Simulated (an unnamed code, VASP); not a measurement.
# La3MgTe2: VASP beside the unnamed code

```
La Mg Te
1.0
     4.71756    0.00000    0.00000
    -2.35878    4.08553    0.00000
     0.00000    0.00000    9.13733
La Mg Te
3 1 2
Cartesian
  2.3588 0.0000 0.3269
  -1.1794 2.0428 0.3269
  1.1794 2.0428 0.3269
  0.0000 0.0000 0.2564
  0.0000 0.0000 6.7963
  0.0000 0.0000 4.4953
```

Alike in both runs: task relaxation of cell and atoms; functional PBE; k mesh 6 × 6 × 2; occupations gaussian, width 0.1 eV; no spin polarisation.

|  | VASP | unnamed code |
| --- | --- | --- |
| version | VASP 6.6.1 | unnamed code |
| potentials or method | VASP PAW PBE potentials, release 64 (La, Mg, Te) | scalar-relativistic, plane waves, PAW |
| plane-wave cutoff (eV) | 600 | 420 |
| valence electrons in the cell | 47 | 75 |

VASP gave:

- gap on the k mesh at the Fermi level, each at its own relaxed structure (eV): none
- relaxed volume (Å³/atom): 54.90
- relaxed length of the cell vector where the two differ most in proportion (Å): 9.016

**Question.** What did the unnamed code give for the same quantities?

**Answer.** gap on the k mesh at the Fermi level, each at its own relaxed structure (eV): none; relaxed volume (Å³/atom): 54.49; relaxed length of the cell vector where the two differ most in proportion (Å): 8.991.

A gap of «none» marks a metal or a gap that the smearing closes. VASP's potentials hold 47 valence electrons a cell and the unnamed code's 75, so a difference there can come from the potentials and not from the codes.

Neither program's run includes spin-orbit coupling. Noted on VASP's run: the volume moved by over 15 %.

Cost of the runs:

|  | VASP | unnamed code |
| --- | --- | --- |
| wall time | not given | 8.1 min |
| run on | 1 core | 1 thread |
| processor | Intel Xeon 6975P-C (Granite Rapids) | Arm Neoverse N1 |
| launch command | `mpirun -np 1 vasp_std > vasp.out` | `dft run input.yaml --threads 1 --pin off --max-ram 2560MiB --backend cpu --events-out ev --progress --plain --runs-dir out` |

Each time is that of a single run on a shared host, so it is rough. The unnamed code's time covers its whole relaxation, of 18 steps. The unnamed code was a development build. These times show the scale of the cost.
